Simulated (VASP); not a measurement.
The system is SnSe2.

```
CELL_PARAMETERS angstrom
3.81100 0.00000 0.00000
-1.90550 3.30042 0.00000
0.00000 0.00000 6.13600
ATOMIC_POSITIONS crystal
Sn 0.00000 0.00000 0.00000
Se 0.33333 0.66667 0.24900
Se 0.66667 0.33333 0.75100
```

```yaml
Program: VASP 6.6.1
Task: relaxation of cell and atoms
Functional: PBE
Dispersion: D3(BJ)
Potentials_or_basis: VASP PAW PBE potentials, release 64 (Sn_d, Se)
Cutoff: 500 eV
k_mesh: 6 × 6 × 4
Occupations: gaussian, width 0.01 eV
Spin: no spin polarisation
```

At the start: pressure 3.3 GPa; volume 25.73 Å³/atom.

Problem. Where does the relaxation end?

Solution. Over 15 steps the energy falls by 22.3 meV/atom and the volume is 25.60 Å³/atom (-0.5 %); space group P-3m1 (No. 164, to 0.1 Å) before and after.

Step by step:
```tsv
step	energy change (eV)	largest force (eV/Å)	pressure (GPa)	volume (Å³)
1	0.0000	0.8084	3.34	77.18
2	-0.0191	0.2923	-2.86	83.32
3	-0.0512	0.1599	-0.41	80.50
4	-0.0512	0.1716	-0.34	80.43
5	-0.0548	0.1271	-0.21	79.92
6	-0.0568	0.0569	0.00	79.13
7	-0.0591	0.0440	-0.03	78.82
8	-0.0644	0.0065	-0.08	77.89
9	-0.0656	0.0671	0.02	76.00
10	-0.0668	0.0293	-0.04	76.84
11	-0.0668	0.0323	-0.04	76.77
12	-0.0666	0.0587	0.26	76.63
13	-0.0670	0.0025	0.08	76.71
14	-0.0669	0.0062	-0.15	77.01
15	-0.0670	0.0006	0.00	76.81
```

Final structure:
```
CELL_PARAMETERS angstrom
3.84429 0.00000 0.00000
-1.92214 3.32925 0.00000
0.00000 0.00000 6.00168
ATOMIC_POSITIONS crystal
Sn 0.00000 0.00000 0.00000
Se 0.33333 0.66667 0.26532
Se 0.66667 0.33333 0.73468
```

The PBE+D3(BJ) cell relaxation behind this (3 atoms in its input) took 8.1 min of wall time on one MPI rank of Intel Xeon 8481C. Launch command: `mpirun -np 1 vasp_std > vasp.out`. The host was shared, so the time is rough.
